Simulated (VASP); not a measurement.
# Ni (Fm-3m) in VASP: further runs

Runs on Ni. Level: PBE. Tasks: single point.

Everything below comes from runs of VASP 6.6.1. Logs are shortened: lines on timing, memory, paths and dates and some standing lists are left out, and cuts for length are marked.

### Step 1. The cell of the first run

The structure is cubic, space group Fm-3m (No. 225). The conventional cell has a = 3.581 Å, b = 3.581 Å, c = 3.581 Å, α = 90.00°, β = 90.00°, γ = 90.00°. Ni (site symmetry m-3m) has 12 Ni at 2.53 Å within 3.3 Å.

### Step 2. Single point, PBE

Contents of INCAR:

```
  PREC = Accurate
  ENCUT = 520
  EDIFF = 1E-6
  ISMEAR = -1
  SIGMA = 0.1
  LREAL = F
  LASPH = T
  NELM = 60
  ALGO = Normal
  ISIF = 2
  LWAVE = F
  LCHARG = F
  GGA = PE
  NBANDS = 17
  ISYM = 0
```

Contents of KPOINTS:

```
Automatic mesh
0
Gamma
  9 12 15
```

Contents of POSCAR:

```
Ni
1.0
   -1.7905000000     -1.7905000000     -3.5810000000
    1.7905000000     -1.7905000000      0.0000000000
   -1.7905000000     -1.7905000000      0.0000000000
Ni
2
Direct
    0.0000000000      0.0000000000      0.0000000000
    0.5000000000      0.5000000000      0.0000000000
```

Potentials or basis: VASP PAW PBE potentials, release 64 (Ni).

Started as:

```bash
$ cat potpaw_PBE.64/Ni/POTCAR > POTCAR
$ mpirun -np 1 vasp_std > vasp.out
```

OUTCAR:

```text
PREC = Accurate
   ENCUT = 520
   EDIFF = 1E-6
   ISMEAR = -1
   LREAL = F
   LASPH = T
   NELM = 60
   ISIF = 2
   GGA = PE
   ISYM = 0

 ion  position               nearest neighbor table
   1  0.000  0.000  0.000-   2 2.53   2 2.53   2 2.53   2 2.53   2 2.53   2 2.53   2 2.53   2 2.53

   2  0.500  0.500  0.000-   1 2.53   1 2.53   1 2.53   1 2.53   1 2.53   1 2.53   1 2.53   1 2.53

IMPORTANT INFORMATION: All symmetrisations will be switched off!
NOSYMM: (Re-)initialisation of all symmetry stuff for point group C_1.

----------------------------------------------------------------------------------------

                                     Primitive cell

  volume of cell :      22.9606

  direct lattice vectors                    reciprocal lattice vectors
    -1.790500000 -1.790500000 -3.581000000     0.000000000  0.000000000 -0.279251606
     1.790500000 -1.790500000  0.000000000     0.279251606 -0.279251606  0.000000000
    -1.790500000 -1.790500000  0.000000000    -0.279251606 -0.279251606  0.279251606

  length of vectors
     4.385811384  2.532149383  2.532149383     0.279251606  0.394921408  0.483677969

  position of ions in fractional coordinates (direct lattice)
     0.000000000  0.000000000  0.000000000
     0.500000000  0.500000000  0.000000000

  ion indices of the primitive-cell ions
   primitive index   ion index
                 1           1
                 2           2

----------------------------------------------------------------------------------------

 KPOINTS: Automatic mesh

Automatic generation of k-mesh.
 Grid dimensions read from file:
 generate k-points for:    9   12   15

 Generating k-lattice:

  Cartesian coordinates                     Fractional coordinates (reciprocal lattice)
     0.000000000  0.000000000 -0.031027956     0.111111111  0.000000000  0.000000000
     0.023270967 -0.023270967  0.000000000     0.000000000  0.083333333  0.000000000
    -0.018616774 -0.018616774  0.018616774     0.000000000  0.000000000  0.066666667

  Length of vectors
     0.031027956  0.032910117  0.032245198

  Shift w.r.t. Gamma in fractional coordinates (k-lattice)
     0.000000000  0.000000000  0.000000000

 -----------------------------------------------------------------------------
|                                                                             |
|           W    W    AA    RRRRR   N    N  II  N    N   GGGG   !!!           |
|           W    W   A  A   R    R  NN   N  II  NN   N  G    G  !!!           |
|           W    W  A    A  R    R  N N  N  II  N N  N  G       !!!           |
|           W WW W  AAAAAA  RRRRR   N  N N  II  N  N N  G  GGG   !            |
|           WW  WW  A    A  R   R   N   NN  II  N   NN  G    G                |
|           W    W  A    A  R    R  N    N  II  N    N   GGGG   !!!           |
|                                                                             |
|     Your reciprocal lattice and k-lattice belong to different lattice       |
|     classes:                                                                |
|                                                                             |
|        The reciprocal lattice is simple tetragonal,                         |
|        whereas your k-lattice is simple monoclinic.                         |
|                                                                             |
|     Results are often still useful ...                                      |
|                                                                             |
 -----------------------------------------------------------------------------

 WARNING: IBZKPT: internal override: KBLOWUP is changed to .FALSE.
      ... skipping the blow-up phase ...

 Subroutine IBZKPT returns following result:
 ===========================================

 Found    811 irreducible k-points:

 Following reciprocal coordinates:
            Coordinates               Weight
  0.000000  0.000000  0.000000      1.000000
  0.111111  0.000000  0.000000      2.000000
  0.222222  0.000000  0.000000      2.000000
  0.333333  0.000000  0.000000      2.000000
  0.444444  0.000000  0.000000      2.000000
  0.000000  0.083333  0.000000      2.000000
[... 16 lines left out ...]
 -0.111111  0.166667  0.000000      2.000000
  0.000000  0.250000  0.000000      2.000000
 [... further k-points ...]
   k-points           NKPTS =    811   k-points in BZ     NKDIM =    811   number of bands    NBANDS=     17
   number of dos      NEDOS =    301   number of ions     NIONS =      2
   total plane-waves  NPLWV =  14400
   dimension x,y,z NGX =    36 NGY =   20 NGZ =   20
   dimension x,y,z NGXF=    72 NGYF=   40 NGZF=   40
   ions per type =               2
   NGX,Y,Z   is equivalent  to a cutoff of  13.65, 13.13, 13.13 a.u.
   NGXF,Y,Z  is equivalent  to a cutoff of  27.29, 26.26, 26.26 a.u.
 SYSTEM =  unknown system
   PREC   = accura    normal or accurate (medium, high low for compatibility)
   ISTART =      0    job   : 0-new  1-cont  2-samecut
   ICHARG =      2    charge: 1-file 2-atom 10-const
   ISPIN  =      1    spin polarized calculation?
   LNONCOLLINEAR =      F non collinear calculations
   LSORBIT =      F    spin-orbit coupling
   LASPH  =      T    aspherical Exc in radial PAW
   ENCUT  =  520.0 eV  38.22 Ry    6.18 a.u.   8.15  4.71  4.71*2*pi/ulx,y,z
   NELM   =     60;   NELMIN=  2; NELMDL= -5     # of ELM steps
   EDIFF  = 0.1E-05   stopping-criterion for ELM
   LREAL  =      F    real-space projection
   EDIFFG = 0.1E-04   stopping-criterion for IOM
   NSW    =      0    number of steps for IOM
   IBRION =     -1    ionic relax: 0-MD 1-quasi-New 2-CG
   NFREE  =      0    steps in history (QN), initial steepest desc. (CG)
   ISIF   =      2    stress and relaxation
   ISYM   =      0    0-nonsym 1-usesym 2-fastsym
   POTIM  = 0.5000    time-step for ionic-motion
   TEBEG  =    0.0;   TEEND  =   0.0 temperature during run
   PSTRESS=    0.0 pullay stress
   NELECT =      20.0000    total number of electrons
   NUPDOWN=      -1.0000    fix difference up-down
   EMIN   =  10.00;   EMAX   =-10.00  energy-range for DOS
   EFERMI =   0.00;   METHOD = LEGACY
   ISMEAR =    -1;   SIGMA  =   0.10  broadening in eV -4-tet -1-fermi 0-gaus
   EFERMI_NEDOS =   21; number of points for ismear=-14 and -15
   IALGO  =     38    algorithm
   IMIX   =      4    mixing-type and parameters
     AMIX     =   0.40;   BMIX     =  1.00
     AMIX_MAG =   1.60;   BMIX_MAG =  1.00
  volume/ion in A,a.u.               =      11.48        77.47
  Fermi-wavevector in a.u.,A,eV,Ry     =   1.563473  2.954536 33.258750  2.444449
  Thomas-Fermi vector in A             =   2.666239
   LORBIT       =      0    0 simple, 1 ext, 2 COOP (PROOUT), +10 PAW based schemes
   GGA     = PE    functional components
   LHFCALC =     F    Hartree Fock is set to
   AEXX    =    0.0000 exact exchange contribution
   IVDW    =     0    specifies the selected vdW correction
   LEPSILON=     F    determine dielectric tensor
   LRPA    =     F    only Hartree local field effects (RPA)
 non-spin polarized calculation
  energy-cutoff  :      520.00
  volume of cell :       22.96
 maximum number of plane-waves:       633
 NGX is ok and might be reduce to    36
   NGX = 17   NGY =  9   NGZ =  9

 number of electron      19.9999992 magnetization

 Free energy of the ion-electron system (eV)
  ---------------------------------------------------
  ext. energy  EPLUGINS =         0.00000000
  ---------------------------------------------------
  free energy    TOTEN  =       -10.89234522 eV

  energy without entropy =      -10.71068410  energy(sigma->0) =      -10.80151466

 E-fermi :   8.4701     XC(G=0): -12.9398

 val. band max:        8.4696464474   @ k =   0.1111   0.5000   0.2667
 cond. band min:       8.4707218661   @ k =   0.2222   0.2500   0.0000
 fundamental gap:      0.0010754186
 Fermi energy:         8.4701042495

 k-point     1 :       0.0000    0.0000    0.0000
  band No.  band energies     occupation
      1      -0.0239      2.00000
      2       4.4934      2.00000
      3       5.0464      2.00000
      4       6.7371      2.00000
      5       6.7377      2.00000
      6       6.7383      2.00000
[... 9 lines left out ...]
     16      27.7886      0.00000
     17      30.9347      0.00000

 k-point     2 :       0.1111    0.0000    0.0000
  band No.  band energies     occupation
      1       0.1310      2.00000
      2       4.4917      2.00000
      3       5.0936      2.00000
      4       6.6820      2.00000
      5       6.7800      2.00000
      6       6.7806      2.00000
[... 9 lines left out ...]
     16      27.8402      0.00000
     17      30.9889      0.00000

 k-point     3 :       0.2222    0.0000    0.0000
  band No.  band energies     occupation
      1       0.5885      2.00000
      2       4.4257      2.00000
      3       5.2307      2.00000
      4       6.5247      2.00000
      5       6.9051      2.00000
      6       6.9056      2.00000
[... 9 lines left out ...]
     16      27.9981      0.00000
     17      30.7019      0.00000

 k-point     4 :       0.3333    0.0000    0.0000
  band No.  band energies     occupation
      1       1.3232      2.00000
      2       4.0889      2.00000
      3       5.4443      2.00000
      4       6.2883      2.00000
      5       7.1074      2.00000
      6       7.1080      2.00000
[... 9 lines left out ...]
     16      28.2713      0.00000
     17      29.9257      0.00000
[... 343 lines left out ...]
      1       1.2459      2.00000
      2       4.7942      2.00000
      3       5.4147      2.00000
      4       6.4639      2.00000
      5       6.9270      2.00000
      6       6.9299      2.00000
[... 9 lines left out ...]
     16      25.8152      0.00000
     17      29.3530      0.00000

 k-point    23 :      -0.1111    0.1667    0.0000
  band No.  band energies     occupation
      1       0.8107      2.00000
      2       4.8362      2.00000
      3       5.2924      2.00000
      4       6.5406      2.00000
      5       6.8873      2.00000
      6       6.8895      2.00000
[... 9 lines left out ...]
     16      27.6848      0.00000
     17      29.1706      0.00000

 k-point    24 :       0.0000    0.2500    0.0000
  band No.  band energies     occupation
      1       1.4820      2.00000
      2       5.1728      2.00000
      3       5.4486      2.00000
      4       6.3776      2.00000
      5       6.9395      2.00000
      6       6.9801      2.00000
[... 9 lines left out ...]
     16      26.8110      0.00000
     17      27.5891      0.00000

 [... further k-points ...]
[... 5 lines left out ...]
  --------------------------------------------------------------------------------------
  -------------------------------------------------------------------------------------
  Total       -1.3825018     -1.3824992     -1.3669338      0.0051442     -0.0012075     -0.0012066
  in kB      -96.4702330    -96.4700482    -95.3839066      0.3589588     -0.0842606     -0.0841955
  external PRESSURE =     -96.1080626 kB  Pullay stress =       0.0000000 kB

 VOLUME and BASIS-vectors are now :
 -----------------------------------------------------------------------------
  energy-cutoff  :      520.00
  volume of cell :       22.96
      direct lattice vectors                 reciprocal lattice vectors
    -1.790500000 -1.790500000 -3.581000000     0.000000000  0.000000000 -0.279251606
     1.790500000 -1.790500000  0.000000000     0.279251606 -0.279251606  0.000000000
    -1.790500000 -1.790500000  0.000000000    -0.279251606 -0.279251606  0.279251606

 POSITION                                       TOTAL-FORCE (eV/Angst)
 -----------------------------------------------------------------------------------
      0.00000      0.00000      0.00000        -0.000001      0.000000     -0.000001
      0.00000     -1.79050     -1.79050         0.000001     -0.000000      0.000001
 -----------------------------------------------------------------------------------
    total drift:                               -0.000000      0.000000     -0.000001

  FREE ENERGIE OF THE ION-ELECTRON SYSTEM (eV)
  ---------------------------------------------------
  free  energy   TOTEN  =       -10.8923452208 eV

  energy  without entropy=      -10.7106841043  energy(sigma->0) =      -10.80151466
```

It took 4.8 min on 1 thread of Intel Xeon 8259CL, shared host; peak memory 0.36 GiB.

Results:

| Quantity | Value |
| --- | --- |
| Free energy | -10.8923 eV |
| Pressure | -9.6 GPa |
| Band gap on the k mesh | zero (bands 10 and 11 overlap by 0.59 eV) |

Caveat: the cell stands under tension; the run has no spin polarisation. Spin polarisation is off, so any magnetic state and its effect on volume and gap are missing.

### Step 3. Single point, PBE, collinear spin, ferromagnetic start

Contents of INCAR:

```
PREC = Accurate ; ENCUT = 520
EDIFF = 1E-6 ; ISMEAR = -1
SIGMA = 0.1 ; LREAL = False
LASPH = True ; NELM = 150
ALGO = Normal ; ISIF = 2
LWAVE = False ; LCHARG = True
ISPIN = 2 ; MAGMOM = 0.76 0.76
LORBIT = 11 ; LMAXMIX = 4
GGA = PE ; LELF = True
LVHAR = True ; NBANDS = 21
ISYM = 0
```

Contents of KPOINTS:

```
regular mesh
0
Gamma
  9 12 15
```

POSCAR is that of step 2.

Potentials or basis: VASP PAW PBE potentials, release 64 (Ni).

Started as:

```bash
$ cat potpaw_PBE.64/Ni/POTCAR > POTCAR
$ mpirun -np 1 vasp_std > vasp.out
```

Run time: 19 min. Hardware: 1 thread of Oxide Virtual Turin-like, shared host; peak memory 0.54 GiB.

It converged, with:

- Free energy: -10.9638 eV
- Pressure: -8.7 GPa
- Net moment: 1.27 μB per cell
- Site moments: Ni +0.65 μB
- Valence electrons inside the program's atomic spheres: Ni 9.22

Stress tensor (GPa, compression positive):
```
-8.71 -0.06  0.00
-0.06 -8.71  0.00
 0.00  0.00 -8.83
```

Levels at points of the mesh, in eV from the Fermi level:
Spin up:
```tsv
k point	band 8	band 9	band 10	band 11	band 12	band 13	band 14	band 15
(0.00, 0.00, 0.00)	-1.21	-0.56	-0.49	-0.48	2.43	8.75	14.34	14.34
(0.00, 0.50, 0.00)	-1.61	-1.33	-1.33	0.87	0.87	11.09	11.09	12.40
```
Spin down:
```csv
k point,band 8,band 9,band 10,band 11,band 12,band 13
"(0.00, 0.00, 0.00)",-0.60,0.07,0.37,0.37,2.38,9.00
"(0.00, 0.50, 0.00)",-1.03,-0.52,-0.52,1.44,1.44,11.26
```

Caveat: the cell stands under tension.

### Step 4. Single point, PBE, collinear spin, ferromagnetic start

Contents of INCAR:

```
PREC     = Accurate       # precision mode
ENCUT    = 520            # plane-wave cutoff, eV
EDIFF    = 1E-6           # SCF threshold, eV
ISMEAR   = -1             # smearing method
SIGMA    = 0.1            # smearing width, eV
LREAL    = F              # projectors in reciprocal space
LASPH    = T              # aspherical terms in the spheres
NELM     = 150            # most SCF steps
ALGO     = Normal         # electronic algorithm
ISIF     = 2              # what is computed and relaxed
LWAVE    = F              # write WAVECAR
LCHARG   = F              # write CHGCAR
ISPIN    = 2              # spin polarisation
MAGMOM   = 2 2            # initial moments
LORBIT   = 11             # projections on sites
LMAXMIX  = 4              # l up to which the mixer works
GGA      = PE             # functional
ISYM     = 0            
NBANDS   = 21             # bands
```

KPOINTS is that of step 3.

POSCAR is that of step 3.

Started as:

```bash
$ cat potpaw_PBE.64/Ni/POTCAR > POTCAR
$ mpirun -np 1 vasp_std > vasp.out
```

Run time: 14 min. Hardware: 1 thread of Oxide Virtual Turin-like, shared host; peak memory 0.54 GiB.

The run converged. Its results:

* Free energy: -10.9638 eV
* Pressure: -8.8 GPa
* Net moment: 1.27 μB per cell
* Site moments: Ni +0.65 μB
* Valence electrons inside the program's atomic spheres: Ni 9.22

Stress tensor (GPa, compression positive):
```
-8.75 -0.06  0.00
-0.06 -8.75  0.00
 0.00  0.00 -8.87
```

Levels at points of the mesh, in eV from the Fermi level:
Spin up:
```csv
k point,band 8,band 9,band 10,band 11,band 12,band 13,band 14,band 15
"(0.00, 0.00, 0.00)",-1.21,-0.56,-0.49,-0.49,2.43,8.75,14.34,14.34
"(0.00, 0.50, 0.00)",-1.61,-1.33,-1.33,0.87,0.87,11.09,11.09,12.40
```
Spin down:
| k point | band 8 | band 9 | band 10 | band 11 | band 12 | band 13 |
| --- | --- | --- | --- | --- | --- | --- |
| (0.00, 0.00, 0.00) | -0.60 | 0.07 | 0.37 | 0.37 | 2.38 | 9.00 |
| (0.00, 0.50, 0.00) | -1.03 | -0.52 | -0.52 | 1.44 | 1.44 | 11.26 |

Caveat: the cell stands under tension.
